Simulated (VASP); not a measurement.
Here is a VASP 6.6.1 calculation.

Contents of INCAR:

```
PREC = Accurate
ENCUT = 520
EDIFF = 1E-6
ISMEAR = 0
SIGMA = 0.2
LREAL = F
LASPH = T
NELM = 60
ALGO = Normal
ISIF = 2
LWAVE = F
LCHARG = T
GGA = PE
LELF = T
LVHAR = T
NBANDS = 44
```

Contents of KPOINTS:

```
regular mesh
0
Gamma
  6 4 4
```

Contents of POSCAR:

```
NbCuP2
1.0
   -3.5730954511      0.0000182935      0.0000311921
    0.0001920237     -0.0004173810     -5.5255051733
   -0.0000004662     -6.1849507532     -0.0002033740
Nb Cu P
2 2 4
Direct
   -0.0000850919      0.5000109577      0.9999881631
    0.4999359017      0.4999954528      0.5000152337
    0.0001732656      0.0000098204      0.9999342784
    0.5002766459     -0.0000146120      0.4998960065
    0.4999096161      0.2304769699      0.8333988173
    0.9999308252      0.2305179938      0.3333758339
    0.4999059774      0.7695116337      0.8333438424
    0.9999528600      0.7694917834      0.3333811581
```

Potentials or basis: VASP PAW PBE potentials, release 64 (Nb_sv, Cu, P).

The run is started by

```console
$ cat potpaw_PBE.64/Nb_sv/POTCAR potpaw_PBE.64/Cu/POTCAR potpaw_PBE.64/P/POTCAR > POTCAR
$ mpirun -np 1 vasp_std > vasp.out
```

Predict the largest force.

0.021 eV/Å.

What does it give for the pressure?

-0.2 GPa.

Predict the band gap on the k mesh.

zero (bands 34 and 35 overlap by 0.43 eV).

Forces in eV/Å, atoms in the order of the input:
```
Nb   0.001  0.001  0.001
Nb   0.001  0.002  0.000
Cu   0.002  0.005  0.001
Cu   0.003  0.005 -0.001
P   -0.001 -0.002 -0.021
P   -0.002 -0.004 -0.020
P   -0.002 -0.005  0.020
P   -0.002 -0.002  0.021
```

The PBE single point behind this (8 atoms in its input) took 3.1 min of wall time on one MPI rank of AMD EPYC 9R45 (Zen 5). The host was shared with other jobs.
